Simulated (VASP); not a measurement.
# Zr3S2 (I4/mmm) in VASP: a series of runs

The runs below take Zr3S2 through single point, with PBE.

Everything below comes from runs of VASP 6.6.1. Logs are shortened: lines on timing, memory, paths and dates and some standing lists are left out, and cuts for length are marked.

**1. The cell of the first run**

The structure is tetragonal, space group I4/mmm (No. 139). The conventional cell has a = 4.884 Å, b = 4.884 Å, c = 8.739 Å, α = 90.00°, β = 90.00°, γ = 90.00°. Zr (site symmetry 4mm) has 10 Zr at 2.75 to 3.82 Å and 8 S at 2.80 to 3.86 Å within 3.9 Å. Zr (site symmetry 4/mmm) has 4 S at 2.44 Å and 2 Zr at 3.00 Å within 3.2 Å. S (site symmetry mmm) has 6 Zr at 2.44 to 2.80 Å within 3.2 Å.

The cell was generated, and may not be a known phase.

**2. Single point, PBE**

INCAR

```
SYSTEM = Zr3S2
ALGO = Normal
EDIFF = 1E-6
ENCUT = 500
GGA = PE
GGA_COMPAT = .False.
ISIF = 2
ISMEAR = 0
LASPH = .True.
LCHARG = .False.
LREAL = .False.
LWAVE = .False.
NBANDS = 32
NELM = 120
PREC = Accurate
SIGMA = 0.2
```

KPOINTS

```
k-points
0
Gamma
  5 5 5
  0 0 0
```

POSCAR

```
Zr3S2
1.0
   -2.4422181538      2.4422181538      4.3692943539
    2.4422181538     -2.4422181538      4.3692943539
    2.4422181538      2.4422181538     -4.3692943539
Zr S
3 2
Direct
    0.8427519685      0.8427519685      0.0000000000
    0.1572480315      0.1572480315      0.0000000000
    0.5000000000      0.5000000000      0.0000000000
    0.5000000000      0.0000000000      0.5000000000
    0.0000000000      0.5000000000      0.5000000000
```

Potentials or basis: VASP PAW PBE potentials, release 64 (Zr_sv, S).

Command:

```bash
$ cat potpaw_PBE.64/Zr_sv/POTCAR potpaw_PBE.64/S/POTCAR > POTCAR
$ mpirun -np 1 vasp_std > vasp.out
```

OUTCAR:

```text
SYSTEM = Zr3S2
   EDIFF = 1E-6
   ENCUT = 500
   GGA = PE
   ISIF = 2
   ISMEAR = 0
   LASPH = .True.
   LREAL = .False.
   NELM = 120
   PREC = Accurate

 ion  position               nearest neighbor table
   1  0.843  0.843  0.000-   2 2.75   5 2.80   4 2.80   4 2.80   5 2.80   3 3.00   3 3.72   3 3.72
                             3 3.72   3 3.72   2 3.82   2 3.82   2 3.82   2 3.82
   2  0.157  0.157  0.000-   1 2.75   4 2.80   5 2.80   5 2.80   4 2.80   3 3.00   3 3.72   3 3.72
                             3 3.72   3 3.72   1 3.82   1 3.82   1 3.82   1 3.82
   3  0.500  0.500  0.000-   4 2.44   5 2.44   4 2.44   5 2.44   1 3.00   2 3.00   2 3.72   1 3.72
                             2 3.72   1 3.72   2 3.72   1 3.72   2 3.72   1 3.72
   4  0.500  0.000  0.500-   3 2.44   3 2.44   2 2.80   2 2.80   1 2.80   1 2.80
   5  0.000  0.500  0.500-   3 2.44   3 2.44   2 2.80   2 2.80   1 2.80   1 2.80

  LATTYP: Found a body centered tetragonal cell.
 ALAT       =     4.8844363076
 C/A-ratio  =     1.7890680024

  Lattice vectors:

 A1 = (  -2.4422181538,   2.4422181538,   4.3692943539)
 A2 = (   2.4422181538,  -2.4422181538,   4.3692943539)
 A3 = (   2.4422181538,   2.4422181538,  -4.3692943539)

Analysis of symmetry for initial positions (statically):
=====================================================================
 Subroutine PRICEL returns:
 Original cell was already a primitive cell.

 Routine SETGRP: Setting up the symmetry group for a
 body centered tetragonal supercell.

 Subroutine GETGRP returns: Found 16 space group operations
 (whereof 16 operations were pure point group operations)
 out of a pool of 16 trial point group operations.

The static configuration has the point symmetry D_4h.

Analysis of symmetry for dynamics (positions and initial velocities):
=====================================================================
 Subroutine PRICEL returns:
 Original cell was already a primitive cell.

 Routine SETGRP: Setting up the symmetry group for a
 body centered tetragonal supercell.

 Subroutine GETGRP returns: Found 16 space group operations
 (whereof 16 operations were pure point group operations)
 out of a pool of 16 trial point group operations.

The dynamic configuration has the point symmetry D_4h.

 Subroutine INISYM returns: Found 16 space group operations
 (whereof 16 operations are pure point group operations),
 and found     1 'primitive' translations

----------------------------------------------------------------------------------------

                                     Primitive cell

  volume of cell :     104.2414

  direct lattice vectors                    reciprocal lattice vectors
    -2.442218154  2.442218154  4.369294354     0.000000000  0.204731915  0.114434954
     2.442218154 -2.442218154  4.369294354     0.204731915  0.000000000  0.114434954
     2.442218154  2.442218154 -4.369294354     0.204731915  0.204731915  0.000000000

  length of vectors
     5.569523514  5.569523514  5.569523514     0.234543207  0.234543207  0.289534651

  position of ions in fractional coordinates (direct lattice)
     0.842751968  0.842751968  0.000000000
     0.157248032  0.157248032  0.000000000
     0.500000000  0.500000000  0.000000000
     0.500000000  0.000000000  0.500000000
     0.000000000  0.500000000  0.500000000

  ion indices of the primitive-cell ions
   primitive index   ion index
                 1           1
                 2           2
                 3           3
                 4           4
                 5           5

----------------------------------------------------------------------------------------

 KPOINTS: k-points

Automatic generation of k-mesh.
 Grid dimensions read from file:
 generate k-points for:    5    5    5

 Generating k-lattice:

  Cartesian coordinates                     Fractional coordinates (reciprocal lattice)
     0.000000000  0.040946383  0.022886991     0.200000000  0.000000000 -0.000000000
     0.040946383  0.000000000  0.022886991     0.000000000  0.200000000 -0.000000000
     0.040946383  0.040946383  0.000000000     0.000000000  0.000000000  0.200000000

  Length of vectors
     0.046908641  0.046908641  0.057906930

  Shift w.r.t. Gamma in fractional coordinates (k-lattice)
     0.000000000  0.000000000  0.000000000

 Subroutine IBZKPT returns following result:
 ===========================================

 Found     18 irreducible k-points:

 Following reciprocal coordinates:
            Coordinates               Weight
  0.000000  0.000000  0.000000      1.000000
  0.200000  0.000000 -0.000000      8.000000
  0.400000  0.000000 -0.000000      8.000000
  0.200000  0.200000 -0.000000      8.000000
  0.400000  0.200000 -0.000000     16.000000
 -0.400000  0.200000  0.000000     16.000000
[... 10 lines left out ...]
 -0.400000  0.400000  0.400000      4.000000
 -0.400000 -0.400000  0.400000      2.000000
   k-points           NKPTS =     18   k-points in BZ     NKDIM =     18   number of bands    NBANDS=     32
   number of dos      NEDOS =    301   number of ions     NIONS =      5
   total plane-waves  NPLWV =  74088
   dimension x,y,z NGX =    42 NGY =   42 NGZ =   42
   dimension x,y,z NGXF=    84 NGYF=   84 NGZF=   84
   ions per type =               3   2
   NGX,Y,Z   is equivalent  to a cutoff of  12.54, 12.54, 12.54 a.u.
   NGXF,Y,Z  is equivalent  to a cutoff of  25.07, 25.07, 25.07 a.u.
 SYSTEM =  Zr3S2
   PREC   = accura    normal or accurate (medium, high low for compatibility)
   ISTART =      0    job   : 0-new  1-cont  2-samecut
   ICHARG =      2    charge: 1-file 2-atom 10-const
   ISPIN  =      1    spin polarized calculation?
   LNONCOLLINEAR =      F non collinear calculations
   LSORBIT =      F    spin-orbit coupling
   LASPH  =      T    aspherical Exc in radial PAW
   ENCUT  =  500.0 eV  36.75 Ry    6.06 a.u.  10.15 10.15 10.15*2*pi/ulx,y,z
   NELM   =    120;   NELMIN=  2; NELMDL= -5     # of ELM steps
   EDIFF  = 0.1E-05   stopping-criterion for ELM
   LREAL  =      F    real-space projection
   EDIFFG = 0.1E-04   stopping-criterion for IOM
   NSW    =      0    number of steps for IOM
   IBRION =     -1    ionic relax: 0-MD 1-quasi-New 2-CG
   NFREE  =      0    steps in history (QN), initial steepest desc. (CG)
   ISIF   =      2    stress and relaxation
   ISYM   =      2    0-nonsym 1-usesym 2-fastsym
   POTIM  = 0.5000    time-step for ionic-motion
   TEBEG  =    0.0;   TEEND  =   0.0 temperature during run
   PSTRESS=    0.0 pullay stress
   NELECT =      48.0000    total number of electrons
   NUPDOWN=      -1.0000    fix difference up-down
   EMIN   =  10.00;   EMAX   =-10.00  energy-range for DOS
   EFERMI =   0.00;   METHOD = LEGACY
   ISMEAR =     0;   SIGMA  =   0.20  broadening in eV -4-tet -1-fermi 0-gaus
   EFERMI_NEDOS =   21; number of points for ismear=-14 and -15
   IALGO  =     38    algorithm
   IMIX   =      4    mixing-type and parameters
     AMIX     =   0.40;   BMIX     =  1.00
     AMIX_MAG =   1.60;   BMIX_MAG =  1.00
  volume/ion in A,a.u.               =      20.85       140.69
  Fermi-wavevector in a.u.,A,eV,Ry     =   1.264179  2.388952 21.744125  1.598148
  Thomas-Fermi vector in A             =   2.397497
   LORBIT       =      0    0 simple, 1 ext, 2 COOP (PROOUT), +10 PAW based schemes
   GGA     = PE    functional components
   LHFCALC =     F    Hartree Fock is set to
   AEXX    =    0.0000 exact exchange contribution
   IVDW    =     0    specifies the selected vdW correction
   LEPSILON=     F    determine dielectric tensor
   LRPA    =     F    only Hartree local field effects (RPA)
 non-spin polarized calculation
 Gauss-broadening in eV      SIGMA  =   0.20
  energy-cutoff  :      500.00
  volume of cell :      104.24
 maximum number of plane-waves:      2663
 NGX is ok and might be reduce to    42

 number of electron      47.9999999 magnetization

 Free energy of the ion-electron system (eV)
  ---------------------------------------------------
  ext. energy  EPLUGINS =         0.00000000
  ---------------------------------------------------
  free energy    TOTEN  =       -37.14974115 eV

  energy without entropy =      -37.06202303  energy(sigma->0) =      -37.10588209

 E-fermi :   8.8317     XC(G=0): -10.7711

 val. band max:        8.8240176809   @ k =  -0.2000   0.2000   0.2000
 cond. band min:       8.8521155864   @ k =  -0.2000  -0.4000   0.2000
 fundamental gap:      0.0280979055
 Fermi energy:         8.8317352465

 k-point     1 :       0.0000    0.0000    0.0000
  band No.  band energies     occupation
      1     -40.6797      2.00000
      2     -40.5404      2.00000
      3     -39.9236      2.00000
      4     -19.0351      2.00000
      5     -18.7625      2.00000
      6     -18.7625      2.00000
[... 24 lines left out ...]
     31      11.5604      0.00000
     32      11.5628      0.00000

 k-point     2 :       0.2000    0.0000   -0.0000
  band No.  band energies     occupation
      1     -40.6772      2.00000
      2     -40.5425      2.00000
      3     -39.9238      2.00000
      4     -19.0606      2.00000
      5     -18.7800      2.00000
      6     -18.7743      2.00000
[... 24 lines left out ...]
     31      11.3558      0.00000
     32      11.5609      0.00000

 k-point     3 :       0.4000    0.0000   -0.0000
  band No.  band energies     occupation
      1     -40.6730      2.00000
      2     -40.5461      2.00000
      3     -39.9240      2.00000
      4     -19.0970      2.00000
      5     -18.8032      2.00000
      6     -18.7872      2.00000
[... 24 lines left out ...]
     31      11.4610      0.00000
     32      11.6235      0.00000

 k-point     4 :       0.2000    0.2000   -0.0000
  band No.  band energies     occupation
      1     -40.6737      2.00000
      2     -40.5456      2.00000
      3     -39.9239      2.00000
      4     -19.0942      2.00000
      5     -18.8083      2.00000
      6     -18.7938      2.00000
[... 444 lines left out ...]
     31      11.6691      0.00000
     32      11.9069      0.00000

 k-point    17 :      -0.4000    0.4000    0.4000
  band No.  band energies     occupation
      1     -40.6693      2.00000
      2     -40.5489      2.00000
      3     -39.9257      2.00000
      4     -19.0248      2.00000
      5     -18.8372      2.00000
      6     -18.8315      2.00000
[... 24 lines left out ...]
     31      11.6236      0.00000
     32      12.0720      0.00000

 k-point    18 :      -0.4000   -0.4000    0.4000
  band No.  band energies     occupation
      1     -40.6690      2.00000
      2     -40.5495      2.00000
      3     -39.9256      2.00000
      4     -19.0491      2.00000
      5     -18.8368      2.00000
      6     -18.8368      2.00000
[... 24 lines left out ...]
     31      11.6747      0.00000
     32      11.8955      0.00000

------------------------ aborting loop because EDIFF is reached ----------------------------------------

  FORCE on cell =-STRESS in cart. coord.  units (eV):
  Direction    XX          YY          ZZ          XY          YZ          ZX
  --------------------------------------------------------------------------------------
  -------------------------------------------------------------------------------------
  Total        0.1332129      0.1332129     -0.0729686      0.0000000      0.0000000      0.0000000
  in kB        2.0474652      2.0474652     -1.1215189      0.0000000      0.0000000      0.0000000
  external PRESSURE =       0.9911372 kB  Pullay stress =       0.0000000 kB

 VOLUME and BASIS-vectors are now :
 -----------------------------------------------------------------------------
  energy-cutoff  :      500.00
  volume of cell :      104.24
      direct lattice vectors                 reciprocal lattice vectors
    -2.442218154  2.442218154  4.369294354     0.000000000  0.204731915  0.114434954
     2.442218154 -2.442218154  4.369294354     0.204731915  0.000000000  0.114434954
     2.442218154  2.442218154 -4.369294354     0.204731915  0.204731915  0.000000000

 POSITION                                       TOTAL-FORCE (eV/Angst)
 -----------------------------------------------------------------------------------
      0.00000      0.00000      7.36446        -0.000000     -0.000000     -0.019738
      0.00000      0.00000      1.37413         0.000000      0.000000      0.019738
      0.00000      0.00000      4.36929        -0.000000     -0.000000      0.000000
      0.00000      2.44222      0.00000        -0.000000     -0.000000     -0.000000
      2.44222      0.00000      0.00000        -0.000000     -0.000000     -0.000000
 -----------------------------------------------------------------------------------
    total drift:                               -0.000000     -0.000000      0.000000

  FREE ENERGIE OF THE ION-ELECTRON SYSTEM (eV)
  ---------------------------------------------------
  free  energy   TOTEN  =       -37.1497411534 eV

  energy  without entropy=      -37.0620230261  energy(sigma->0) =      -37.10588209
```

Wall time 55 s (1 thread of Intel Xeon 8481C, shared host); peak memory 0.27 GiB.

What came out:

* Free energy: -37.1497 eV
* Pressure: 0.1 GPa
* Largest force: 0.020 eV/Å
* Band gap on the k mesh: zero (bands 24 and 25 overlap by 1.21 eV)

Forces on the atoms (eV/Å):
```
Zr   0.000  0.000 -0.020
Zr   0.000  0.000  0.020
Zr   0.000  0.000  0.000
S    0.000  0.000  0.000
S    0.000  0.000  0.000
```

(Part 1 of 2 ends here.)

The gap in the log of VASP goes by the Fermi energy; the results here count the filled bands.